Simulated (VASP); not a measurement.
# Fe (Im-3m) in VASP: notebook

The runs below take Fe through single point, with LDA.

Everything below comes from runs of VASP 6.6.1. Logs are shortened: lines on timing, memory, paths and dates and some standing lists are left out, and cuts for length are marked.

### Step 1. The cell of the first run

Symmetry: Im-3m, No. 229, cubic system. The conventional cell has a = 2.749 Å, b = 2.749 Å, c = 2.749 Å, α = 90.00°, β = 90.00°, γ = 90.00°. Within 3.1 Å of Fe (site symmetry m-3m) lie 14 Fe at 2.38 to 2.75 Å.

### Step 2. Single point, LDA, collinear spin, ferromagnetic start

File INCAR:

```
PREC     = Accurate       # precision mode
ENCUT    = 600            # plane-wave cutoff, eV
EDIFF    = 1E-6           # SCF threshold, eV
ISMEAR   = -1             # smearing method
SIGMA    = 0.05           # smearing width, eV
LREAL    = F              # projectors in reciprocal space
LASPH    = T              # aspherical terms in the spheres
NELM     = 200            # most SCF steps
ALGO     = Normal         # electronic algorithm
ISIF     = 2              # what is computed and relaxed
LWAVE    = F              # write WAVECAR
LCHARG   = T              # write CHGCAR
ISPIN    = 2              # spin polarisation
MAGMOM   = 1.988          # initial moments
LORBIT   = 11             # projections on sites
LMAXMIX  = 4              # l up to which the mixer works
GGA      = CA             # functional
LELF     = T              # ELF
LVHAR    = T            
NBANDS   = 18             # bands
GGA_COMPAT= F
```

File KPOINTS:

```
regular mesh
0
Gamma
  10 10 10
```

File POSCAR:

```
Fe
1.0
   -1.3745984210      1.3745984210      1.3745984210
    1.3745984210     -1.3745984210      1.3745984210
    1.3745984210      1.3745984210     -1.3745984210
Fe
1
Direct
    0.0000000000      0.0000000000      0.0000000000
```

Potentials or basis: VASP PAW LDA potentials, release 64 (Fe_sv).

Launch:

```
$ cat potpaw_LDA.64/Fe_sv/POTCAR > POTCAR
$ mpirun -np 1 vasp_std > vasp.out
```

OUTCAR:

```text
PREC = Accurate
   ENCUT = 600
   EDIFF = 1E-6
   ISMEAR = -1
   LREAL = F
   LASPH = T
   NELM = 200
   ISIF = 2
   ISPIN = 2
   LORBIT = 11
   GGA = CA

 ion  position               nearest neighbor table
   1  0.000  0.000  0.000-

  LATTYP: Found a body centered cubic cell.
 ALAT       =     2.7491968420

  Lattice vectors:

 A1 = (  -1.3745984210,   1.3745984210,   1.3745984210)
 A2 = (   1.3745984210,  -1.3745984210,   1.3745984210)
 A3 = (   1.3745984210,   1.3745984210,  -1.3745984210)

Analysis of symmetry for initial positions (statically):
=====================================================================
 Subroutine PRICEL returns:
 Original cell was already a primitive cell.

 Routine SETGRP: Setting up the symmetry group for a
 body centered cubic supercell.

 Subroutine GETGRP returns: Found 48 space group operations
 (whereof 48 operations were pure point group operations)
 out of a pool of 48 trial point group operations.

The static configuration has the point symmetry O_h .

Analysis of symmetry for dynamics (positions and initial velocities):
=====================================================================
 Subroutine PRICEL returns:
 Original cell was already a primitive cell.

 Routine SETGRP: Setting up the symmetry group for a
 body centered cubic supercell.

 Subroutine GETGRP returns: Found 48 space group operations
 (whereof 48 operations were pure point group operations)
 out of a pool of 48 trial point group operations.

The dynamic configuration has the point symmetry O_h .

Analysis of structural, dynamic, and magnetic symmetry:
=====================================================================
 Subroutine PRICEL returns:
 Original cell was already a primitive cell.

 Routine SETGRP: Setting up the symmetry group for a
 body centered cubic supercell.

 Subroutine GETGRP returns: Found 48 space group operations
 (whereof 48 operations were pure point group operations)
 out of a pool of 48 trial point group operations.

The overall configuration has the point symmetry O_h .

 Subroutine INISYM returns: Found 48 space group operations
 (whereof 48 operations are pure point group operations),
 and found     1 'primitive' translations

----------------------------------------------------------------------------------------

                                     Primitive cell

  volume of cell :      10.3893

  direct lattice vectors                    reciprocal lattice vectors
    -1.374598421  1.374598421  1.374598421     0.000000000  0.363742597  0.363742597
     1.374598421 -1.374598421  1.374598421     0.363742597  0.000000000  0.363742597
     1.374598421  1.374598421 -1.374598421     0.363742597  0.363742597  0.000000000

  length of vectors
     2.380874305  2.380874305  2.380874305     0.514409714  0.514409714  0.514409714

  position of ions in fractional coordinates (direct lattice)
     0.000000000  0.000000000  0.000000000

  ion indices of the primitive-cell ions
   primitive index   ion index
                 1           1

----------------------------------------------------------------------------------------

 KPOINTS: regular mesh

Automatic generation of k-mesh.
 Grid dimensions read from file:
 generate k-points for:   10   10   10

 Generating k-lattice:

  Cartesian coordinates                     Fractional coordinates (reciprocal lattice)
     0.000000000  0.036374260  0.036374260     0.100000000  0.000000000  0.000000000
     0.036374260  0.000000000  0.036374260     0.000000000  0.100000000  0.000000000
     0.036374260  0.036374260  0.000000000     0.000000000  0.000000000  0.100000000

  Length of vectors
     0.051440971  0.051440971  0.051440971

  Shift w.r.t. Gamma in fractional coordinates (k-lattice)
     0.000000000  0.000000000  0.000000000

 Subroutine IBZKPT returns following result:
 ===========================================

 Found     47 irreducible k-points:

 Following reciprocal coordinates:
            Coordinates               Weight
  0.000000  0.000000  0.000000      1.000000
  0.100000  0.000000  0.000000     12.000000
  0.200000  0.000000  0.000000     12.000000
  0.300000  0.000000  0.000000     12.000000
  0.400000  0.000000  0.000000     12.000000
  0.500000  0.000000  0.000000      6.000000
[... 16 lines left out ...]
  0.300000  0.300000  0.100000      8.000000
 -0.300000  0.300000  0.100000     24.000000
 [... further k-points ...]
   k-points           NKPTS =     47   k-points in BZ     NKDIM =     47   number of bands    NBANDS=     18
   number of dos      NEDOS =    301   number of ions     NIONS =      1
   total plane-waves  NPLWV =   8000
   dimension x,y,z NGX =    20 NGY =   20 NGZ =   20
   dimension x,y,z NGXF=    40 NGYF=   40 NGZF=   40
   ions per type =               1
   NGX,Y,Z   is equivalent  to a cutoff of  13.97, 13.97, 13.97 a.u.
   NGXF,Y,Z  is equivalent  to a cutoff of  27.93, 27.93, 27.93 a.u.
 SYSTEM =  unknown system
   PREC   = accura    normal or accurate (medium, high low for compatibility)
   ISTART =      0    job   : 0-new  1-cont  2-samecut
   ICHARG =      2    charge: 1-file 2-atom 10-const
   ISPIN  =      2    spin polarized calculation?
   LNONCOLLINEAR =      F non collinear calculations
   LSORBIT =      F    spin-orbit coupling
   LASPH  =      T    aspherical Exc in radial PAW
   ENCUT  =  600.0 eV  44.10 Ry    6.64 a.u.   4.76  4.76  4.76*2*pi/ulx,y,z
   NELM   =    200;   NELMIN=  2; NELMDL= -5     # of ELM steps
   EDIFF  = 0.1E-05   stopping-criterion for ELM
   LREAL  =      F    real-space projection
   EDIFFG = 0.1E-04   stopping-criterion for IOM
   NSW    =      0    number of steps for IOM
   IBRION =     -1    ionic relax: 0-MD 1-quasi-New 2-CG
   NFREE  =      0    steps in history (QN), initial steepest desc. (CG)
   ISIF   =      2    stress and relaxation
   ISYM   =      2    0-nonsym 1-usesym 2-fastsym
   POTIM  = 0.5000    time-step for ionic-motion
   TEBEG  =    0.0;   TEEND  =   0.0 temperature during run
   PSTRESS=    0.0 pullay stress
   NELECT =      16.0000    total number of electrons
   NUPDOWN=      -1.0000    fix difference up-down
   EMIN   =  10.00;   EMAX   =-10.00  energy-range for DOS
   EFERMI =   0.00;   METHOD = LEGACY
   ISMEAR =    -1;   SIGMA  =   0.05  broadening in eV -4-tet -1-fermi 0-gaus
   EFERMI_NEDOS =   21; number of points for ismear=-14 and -15
   IALGO  =     38    algorithm
   IMIX   =      4    mixing-type and parameters
     AMIX     =   0.40;   BMIX     =  1.00
     AMIX_MAG =   1.60;   BMIX_MAG =  1.00
  volume/ion in A,a.u.               =      10.39        70.11
  Fermi-wavevector in a.u.,A,eV,Ry     =   1.890539  3.572601 48.629099  3.574138
  Thomas-Fermi vector in A             =   2.931884
   LORBIT       =     11    0 simple, 1 ext, 2 COOP (PROOUT), +10 PAW based schemes
   GGA     = CA    functional components
   LHFCALC =     F    Hartree Fock is set to
   AEXX    =    0.0000 exact exchange contribution
   IVDW    =     0    specifies the selected vdW correction
   LEPSILON=     F    determine dielectric tensor
   LRPA    =     F    only Hartree local field effects (RPA)
 spin polarized calculation
  energy-cutoff  :      600.00
  volume of cell :       10.39
 maximum number of plane-waves:       370
   NGX =  9   NGY =  9   NGZ =  9

 number of electron      16.0000021 magnetization       1.9466134

 Free energy of the ion-electron system (eV)
  ---------------------------------------------------
  ext. energy  EPLUGINS =         0.00000000
  ---------------------------------------------------
  free energy    TOTEN  =        -9.31541216 eV

  energy without entropy =       -9.30798382  energy(sigma->0) =       -9.31169799

 E-fermi :  13.3699     XC(G=0): -14.6894

 val. band max:       13.3658295148   @ k =  -0.4000   0.4000   0.4000
 cond. band min:      13.4130479369   @ k =  -0.2000   0.2000   0.2000
 fundamental gap:      0.0472184222
 Fermi energy:        13.3698863449

 spin component 1

 k-point     1 :       0.0000    0.0000    0.0000
  band No.  band energies     occupation
      1     -73.8397      1.00000
      2     -40.0574      1.00000
      3     -40.0574      1.00000
      4     -40.0574      1.00000
      5       4.1790      1.00000
      6      10.8200      1.00000
[... 10 lines left out ...]
     17      47.1989      0.00000
     18      47.1989      0.00000

 k-point     2 :       0.1000    0.0000    0.0000
  band No.  band energies     occupation
      1     -73.8280      1.00000
      2     -40.1124      1.00000
      3     -40.0741      1.00000
      4     -40.0559      1.00000
      5       4.6175      1.00000
      6      10.6887      1.00000
[... 10 lines left out ...]
     17      46.1583      0.00000
     18      48.1231      0.00000
[... 442 lines left out ...]
 k-point    24 :      -0.3000    0.3000    0.1000
  band No.  band energies     occupation
      1     -73.7503      1.00000
      2     -40.4304      1.00000
      3     -40.2013      1.00000
      4     -40.0995      1.00000
      5       7.5489      1.00000
      6      10.2279      1.00000
[... 10 lines left out ...]
     17      53.5907      0.00000
     18      53.6099      0.00000

 [... further k-points ...]

 spin component 2

 k-point     1 :       0.0000    0.0000    0.0000
  band No.  band energies     occupation
      1     -71.6938      1.00000
      2     -37.9597      1.00000
      3     -37.9597      1.00000
      4     -37.9597      1.00000
      5       4.5397      1.00000
      6      12.4028      1.00000
[... 10 lines left out ...]
     17      48.0051      0.00000
     18      48.0051      0.00000

 k-point     2 :       0.1000    0.0000    0.0000
  band No.  band energies     occupation
      1     -71.6813      1.00000
      2     -38.0196      1.00000
      3     -37.9778      1.00000
      4     -37.9583      1.00000
      5       4.9818      1.00000
      6      12.2537      1.00000
[... 10 lines left out ...]
     17      46.6389      0.00000
     18      48.8520      0.00000
[... 442 lines left out ...]
 k-point    24 :      -0.3000    0.3000    0.1000
  band No.  band energies     occupation
      1     -71.5981      1.00000
      2     -38.3641      1.00000
      3     -38.1143      1.00000
      4     -38.0055      1.00000
      5       8.1364      1.00000
      6      11.7164      1.00000
[... 10 lines left out ...]
     17      54.0283      0.00000
     18      54.0958      0.00000

 [... further k-points ...]
[... 5 lines left out ...]
  --------------------------------------------------------------------------------------
  -------------------------------------------------------------------------------------
  Total       -0.2588220     -0.2588220     -0.2588220      0.0000000     -0.0000000      0.0000000
  in kB      -39.9139120    -39.9139120    -39.9139120      0.0000000     -0.0000000      0.0000000
  external PRESSURE =     -39.9139120 kB  Pullay stress =       0.0000000 kB

 VOLUME and BASIS-vectors are now :
 -----------------------------------------------------------------------------
  energy-cutoff  :      600.00
  volume of cell :       10.39
      direct lattice vectors                 reciprocal lattice vectors
    -1.374598421  1.374598421  1.374598421     0.000000000  0.363742597  0.363742597
     1.374598421 -1.374598421  1.374598421     0.363742597  0.000000000  0.363742597
     1.374598421  1.374598421 -1.374598421     0.363742597  0.363742597  0.000000000

 POSITION                                       TOTAL-FORCE (eV/Angst)
 -----------------------------------------------------------------------------------
      0.00000      0.00000      0.00000         0.000000     -0.000000      0.000000
 -----------------------------------------------------------------------------------
    total drift:                                0.000000     -0.000000      0.000000

  FREE ENERGIE OF THE ION-ELECTRON SYSTEM (eV)
  ---------------------------------------------------
  free  energy   TOTEN  =        -9.3154121604 eV

  energy  without entropy=       -9.3079838229  energy(sigma->0) =       -9.31169799

 total charge

# of ion       s       p       d       tot
------------------------------------------
    1        2.203   6.049   5.555  13.807

 magnetization (x)

# of ion       s       p       d       tot
------------------------------------------
    1       -0.001  -0.005   1.920   1.914
```

It used 24 s of CPU time on 1 thread of AMD EPYC 7R13 Processor (Zen 3), on a shared host.

What came out:

```yaml
Free_energy: -9.3154 eV
Pressure: -4.0 GPa
Net_moment: 1.95 μB per cell
Site_moments: Fe +1.91 μB
Valence_electrons_inside_the_program's_atomic_spheres: Fe 13.81
```

### Step 3. Single point, LDA

This run uses another cell than the first one, of 9.84 Å³/atom, 0.947 times its volume.

File INCAR:

```
SYSTEM = Fe
  PREC = Accurate
  ENCUT = 600
  EDIFF = 1E-6
  ISMEAR = -1
  SIGMA = 0.1
  LREAL = .FALSE.
  LASPH = .TRUE.
  NELM = 120
  ALGO = Normal
  ISIF = 2
  LWAVE = .FALSE.
  LCHARG = .TRUE.
  GGA = CA
  LELF = .TRUE.
  LVHAR = .TRUE.
  NBANDS = 10
  GGA_COMPAT = .FALSE.
```

File KPOINTS:

```
Automatic mesh
0
G
  16 16 16
  0 0 0
```

File POSCAR:

```
Fe
1.0
   -1.3498227879      1.3498227879      1.3498227879
    1.3498227879     -1.3498227879      1.3498227879
    1.3498227879      1.3498227879     -1.3498227879
Fe
1
Direct
    0.0000000000      0.0000000000      0.0000000000
```

Potentials or basis: VASP PAW LDA potentials, release 64 (Fe).

Launch:

```
$ cat potpaw_LDA.64/Fe/POTCAR > POTCAR
$ mpirun -np 1 vasp_std > vasp.out
```

It took 6.9 s on 1 thread of Intel Xeon 6975P-C (Granite Rapids), shared host; peak memory 0.13 GiB.

Results (log left out):

| Item | Value |
| --- | --- |
| Free energy | -9.0283 eV |
| Pressure | -0.2 GPa |
| Band gap on the k mesh | zero (band 4 reaches 8.51 eV, above the bottom of band 5 at 6.22 eV) |

Levels at points of the mesh, in eV from the Fermi level:
```tsv
k point	band 2	band 3	band 4	band 5	band 6	band 7
(0.00, 0.00, 0.00)	-1.96	-1.96	-1.96	-0.06	-0.06	26.36
(0.50, 0.00, 0.00)	-3.40	-0.07	0.22	0.58	1.53	9.25
(0.50, 0.50, 0.50)	-5.14	1.17	1.17	1.17	11.08	11.08
```

Caveat: the run has no spin polarisation. Spin polarisation is off, so any magnetic state and its effect on volume and gap are missing.

### Step 4. Single point, LDA

This run uses another cell than the first one, of 9.84 Å³/atom, 0.947 times its volume.

File INCAR:

```
PREC = Accurate
ENCUT = 600
EDIFF = 1E-6
ISMEAR = -1
SIGMA = 0.1
LREAL = False
LASPH = True
NELM = 120
ALGO = Normal
ISIF = 2
LWAVE = False
LCHARG = True
LELF = True
LVHAR = True
NBANDS = 10
GGA_COMPAT = False
```

File KPOINTS:

```
Automatic mesh
0
Gamma
  16 16 16
```

POSCAR is that of step 3.

Potentials or basis: VASP PAW LDA potentials, release 64 (Fe).

Launch:

```
$ cat potpaw_LDA.64/Fe/POTCAR > POTCAR
$ mpirun -np 1 vasp_std > vasp.out
```

OUTCAR:

```text
PREC = Accurate
   ENCUT = 600
   EDIFF = 1E-6
   ISMEAR = -1
   LREAL = False
   LASPH = True
   NELM = 120
   ISIF = 2

 ion  position               nearest neighbor table
   1  0.000  0.000  0.000-

  LATTYP: Found a body centered cubic cell.
 ALAT       =     2.6996455758

  Lattice vectors:

 A1 = (  -1.3498227879,   1.3498227879,   1.3498227879)
 A2 = (   1.3498227879,  -1.3498227879,   1.3498227879)
 A3 = (   1.3498227879,   1.3498227879,  -1.3498227879)

[... 478 lines left out ...]
  band No.  band energies     occupation
      1       2.5968      2.00000
      2       4.1857      2.00000
      3       4.7526      2.00000
      4       6.9720      1.94820
      5       7.6579      0.07595
      6       9.4205      0.00000
      7      21.3038      0.00000
      8      23.4805      0.00000
      9      29.9787      0.00000
     10      35.3763      0.00000

 [... further k-points ...]
[... 5 lines left out ...]
  --------------------------------------------------------------------------------------
  -------------------------------------------------------------------------------------
  Total       -0.0153176     -0.0153176     -0.0153176     -0.0000000     -0.0000000      0.0000000
  in kB       -2.4946597     -2.4946597     -2.4946597     -0.0000000     -0.0000000      0.0000000
  external PRESSURE =      -2.4946597 kB  Pullay stress =       0.0000000 kB

 VOLUME and BASIS-vectors are now :
 -----------------------------------------------------------------------------
  energy-cutoff  :      600.00
  volume of cell :        9.84
      direct lattice vectors                 reciprocal lattice vectors
    -1.349822788  1.349822788  1.349822788     0.000000000  0.370418995  0.370418995
     1.349822788 -1.349822788  1.349822788     0.370418995  0.000000000  0.370418995
     1.349822788  1.349822788 -1.349822788     0.370418995  0.370418995  0.000000000

 POSITION                                       TOTAL-FORCE (eV/Angst)
 -----------------------------------------------------------------------------------
      0.00000      0.00000      0.00000        -0.000000      0.000000     -0.000000
 -----------------------------------------------------------------------------------
    total drift:                                0.000000     -0.000000      0.000000

  FREE ENERGIE OF THE ION-ELECTRON SYSTEM (eV)
  ---------------------------------------------------
  free  energy   TOTEN  =        -9.0283437283 eV

  energy  without entropy=       -8.9305891015  energy(sigma->0) =       -8.97946641
```

OSZICAR:

```text
N       E                     dE             d eps       ncg     rms          rms(c)
DAV:   1     0.191876839306E+02    0.19188E+02   -0.47547E+03  3020   0.124E+03
DAV:   2    -0.984362392599E+01   -0.29031E+02   -0.27732E+02  2920   0.145E+02
DAV:   3    -0.104864093903E+02   -0.64279E+00   -0.63722E+00  3192   0.271E+01
DAV:   4    -0.104895363915E+02   -0.31270E-02   -0.31265E-02  3124   0.171E+00
DAV:   5    -0.104895600940E+02   -0.23703E-04   -0.23702E-04  3166   0.146E-01    0.131E+01
DAV:   6    -0.913611324412E+01    0.13534E+01   -0.10528E+01  3128   0.549E+01    0.174E+00
DAV:   7    -0.905136334525E+01    0.84750E-01   -0.46367E-01  3188   0.115E+01    0.109E+00
DAV:   8    -0.903233098600E+01    0.19032E-01   -0.13229E-02  4318   0.103E+00    0.375E-01
DAV:   9    -0.902832491518E+01    0.40061E-02   -0.17822E-03  3074   0.427E-01    0.461E-02
DAV:  10    -0.902834222181E+01   -0.17307E-04   -0.19258E-05  3838   0.366E-02    0.240E-02
DAV:  11    -0.902834371627E+01   -0.14945E-05   -0.35626E-07  1740   0.674E-03    0.166E-03
DAV:  12    -0.902834372825E+01   -0.11981E-07   -0.28774E-08  1530   0.239E-03
   1 F= -.90283437E+01 E0= -.89794664E+01  d E =-.977546E-01
```

stdout:

```text
POSCAR found type information on POSCAR Fe
 POSCAR found :  1 types and       1 ions
 scaLAPACK will be used
 LDA part: xc-table for (Slater(with rela. corr.)+CA(PZ))
 , standard interpolation
 POSCAR, INCAR and KPOINTS ok, starting setup
 FFT: planning ... GRIDC
 FFT: planning ... GRID_SOFT
 FFT: planning ... GRID
 WAVECAR not read
 entering main loop
```

Run time: 6.9 s. Hardware: 1 thread of Intel Xeon 6975P-C (Granite Rapids), shared host; peak memory 0.13 GiB.

What came out:

* Free energy: -9.0283 eV
* Pressure: -0.2 GPa
* Band gap on the k mesh: zero (band 4 reaches 8.51 eV, above the bottom of band 5 at 6.22 eV)

Levels at points of the mesh, in eV from the Fermi level:
```csv
k point,band 2,band 3,band 4,band 5,band 6,band 7
"(0.00, 0.00, 0.00)",-1.96,-1.96,-1.96,-0.06,-0.06,26.36
"(0.50, 0.00, 0.00)",-3.40,-0.07,0.22,0.58,1.53,9.25
"(0.50, 0.50, 0.50)",-5.14,1.17,1.17,1.17,11.08,11.08
```

Caveat: the run has no spin polarisation. Spin polarisation is off, so any magnetic state and its effect on volume and gap are missing.
